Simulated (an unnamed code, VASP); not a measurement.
One calculation of P2W, two programs

```xyz
6
Lattice="1.5665 -5.5389 0.0000 1.5665 5.5389 0.0000 0.0000 0.0000 4.9323" Properties=species:S:1:pos:R:3 pbc="T T T"
P     1.5665   -0.7755    0.5793
P     1.5665    0.7755    3.0455
P     1.5665   -2.2473    3.9433
P     1.5665    2.2473    1.4772
W     1.5665   -4.5066    0.0003
W     1.5665    4.5066    2.4665
```

Alike in both runs: functional LDA; k mesh 12 × 12 × 8; occupations gaussian, width 0.1 eV; no spin polarisation.

The unnamed code relaxed the structure, and its values are those at the end. VASP's run is a single point on that final structure, the one shown.

```csv
,VASP,unnamed code
version,VASP 6.6.1,unnamed code
potentials or method,"VASP PAW LDA potentials, release 64 (P, W_sv)","scalar-relativistic, plane waves, PAW"
plane-wave cutoff (eV),500,420
valence electrons in the cell,48,48
```

|  | VASP | unnamed code | unnamed code less VASP |
| --- | --- | --- | --- |
| gap on the k mesh at the Fermi level (eV) | none | none | - |
| pressure (GPa) | 0.5 | 0.0 | -0.55 |
| rms of the force components (eV/Å) | 0.026 | 0.001 | -0.0251 |

LDA's correlation is that of Perdew and Zunger in VASP and of Perdew and Wang (1992) in the unnamed code. A gap of «none» marks a metal or a gap that the smearing closes.

Spin-orbit coupling is off throughout.

How long it took:

|  | unnamed code | VASP |
| --- | --- | --- |
| wall time | 226 s | not given |
| run on | 2 threads | 1 core |
| processor | Arm Neoverse V2 | virtual AMD Turin |
| launch command | `dft run input.yaml --threads 2 --pin off --max-ram 6144MiB --backend cpu --events-out ev --progress --plain --runs-dir out` | `mpirun -np 1 vasp_std > vasp.out` |

Each run was timed once on a shared host, so it is rough. The unnamed code's time covers its whole relaxation, of 7 steps. The unnamed code was a development build. These times show the scale of the cost.
